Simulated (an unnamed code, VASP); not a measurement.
# One calculation of ZnPt, two programs

Contents of INCAR:

```
  PREC = Accurate
  ENCUT = 570
  EDIFF = 1E-6
  ISMEAR = 0
  SIGMA = 0.15
  LREAL = False
  LASPH = True
  NELM = 120
  ALGO = Normal
  ISIF = 2
  LWAVE = False
  LCHARG = False
  GGA = CA
  NBANDS = 22
  GGA_COMPAT = False
```

Contents of KPOINTS:

```
Automatic mesh
0
Gamma
  16 16 14
```

POSCAR

```
ZnPt
1.0
    2.8640000000      0.0107400000      0.0000000000
    0.0107400000      2.8640000000      0.0000000000
    0.0000000000      0.0000000000      3.5100000000
Zn Pt
1 1
Direct
    0.5000000000      0.5000000000      0.5000000000
    0.0000000000      0.0000000000      0.0000000000
```

Input for the unnamed code:

```yaml
crystal:
  lattice:
    - [2.864, 0.01074, 0.0]
    - [0.01074, 2.864, 0.0]
    - [0.0, 0.0, 3.51]
  atoms:
    - { symbol: Zn, position: [0.5, 0.5, 0.5] }
    - { symbol: Pt, position: [0.0, 0.0, 0.0] }
basis:
  ecutwfc: 420
kpoints:
  mp_grid: { grid: [16, 16, 14] }
hamiltonian:
  xc: lda
scf:
  occupations: { method: gaussian, width: 0.15 }
output:
  forces: true
  stress: true
  eigenvalues: true
```

Change from the starting cell: strain +0.0075 x Voigt [0, 0, 0, 0, 0, 1], atoms carried along.

Alike in both runs: task single point; functional LDA; k mesh 16 × 16 × 14; occupations gaussian, width 0.15 eV; no spin polarisation.

|  | VASP | unnamed code |
| --- | --- | --- |
| version | VASP 6.6.1 | unnamed code |
| potentials or method | VASP PAW LDA potentials, release 64 (Zn, Pt_sv_GW) | scalar-relativistic, plane waves, PAW |
| plane-wave cutoff (eV) | 570 | 420 |
| valence electrons in the cell | 30 | 30 |

The unnamed code gave:

```
gap on the k mesh at the Fermi level (eV)                     : none
pressure (GPa)                                                : -11.0
traceless stress, the component that is largest in VASP (GPa) : -0.38
```

Problem. Which values does VASP return?

Solution. gap on the k mesh at the Fermi level (eV): none; pressure (GPa): -10.8; traceless stress, the component that is largest in VASP (GPa): -0.38.

LDA's correlation is that of Perdew and Zunger in VASP and of Perdew and Wang (1992) in the unnamed code. A gap of «none» marks a metal or a gap that the smearing closes.

Spin-orbit coupling is off throughout.
